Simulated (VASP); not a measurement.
Input of a VASP 6.6.1 run:

File INCAR:

```
PREC = Accurate
ENCUT = 520
EDIFF = 1E-6
ISMEAR = -1
SIGMA = 0.05
LREAL = F
LASPH = T
NELM = 150
ALGO = Normal
ISIF = 2
LWAVE = F
LCHARG = T
ISPIN = 2
MAGMOM = 4 0
LORBIT = 11
LMAXMIX = 4
GGA = PE
IVDW = 13
LELF = T
LVHAR = T
NBANDS = 20
```

The input KPOINTS:

```
regular mesh
0
Gamma
  9 9 9
```

Contents of POSCAR:

```
MnS
1.0
    0.0000000000      2.4766612351      2.4766612351
    2.4766612351      0.0000000000      2.4766612351
    2.4766612351      2.4766612351      0.0000000000
Mn S
1 1
Direct
    0.0000000000      0.0000000000      0.0000000000
    0.5000000000      0.5000000000      0.5000000000
```

Potentials or basis: VASP PAW PBE potentials, release 64 (Mn_pv, S).

The run is started by

```sh
$ cat potpaw_PBE.64/Mn_pv/POTCAR potpaw_PBE.64/S/POTCAR > POTCAR
$ mpirun -np 1 vasp_std > vasp.out
```

**Question.** What does it give for the net moment?

**Answer.** 4.12 μB per cell.

**Question.** What does it give for the dispersion energy per atom?

**Answer.** -0.462 eV.

Caveat: a cell with one magnetic atom can't hold antiferromagnetic order, which such compounds often take.

Run time: the PBE+D4 single point behind this (2 atoms in its input) took 76 s (wall time) on one MPI rank of virtual AMD Turin. The host was shared with other jobs, which can slow a run.
